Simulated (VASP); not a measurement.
LiBr:

```xyz
2
Lattice="0.0000 2.7322 2.7322 2.7322 0.0000 2.7322 2.7322 2.7322 0.0000" Properties=species:S:1:pos:R:3 pbc="T T T"
Br    2.7322    2.7322    2.7322
Li    0.0000    0.0000    0.0000
```

Base run:

| Quantity | Value |
| --- | --- |
| Program | VASP 6.6.1 |
| Functional | LDA |
| Potentials or basis | VASP PAW LDA potentials, release 64 (Br, Li_sv) |
| Cutoff | 750 eV |
| k mesh | 8 × 8 × 8 |
| Occupations | fermi-dirac, width 0.05 eV |
| Spin | no spin polarisation |

Its results: band gap on the k mesh 4.75 eV; pressure -2.4 GPa.

Task: The run is repeated on the same cell with these changes: functional from LDA to r2SCAN; potentials or basis from VASP PAW LDA potentials, release 64 (Br, Li_sv) to VASP PAW PBE potentials, release 64 (Br, Li_sv); cutoff from 750 eV to 830 eV. What comes out?

Result: Band gap on the k mesh 5.97 eV; pressure -0.2 GPa.

Caveats: the PAW data sets were made with another functional, which shifts forces and pressure a little (at least some runs).

A k mesh can miss the band edges.

Wall-clock times with 2 atoms in the input: LDA single point, 11 s; r2SCAN single point, 71 s. They ran on one MPI rank of AMD EPYC 9R45 (Zen 5). Launch command: `mpirun -np 1 vasp_std > vasp.out`. The times give a sense of scale, and aren't a controlled comparison. The hosts were shared, so the times are rough.
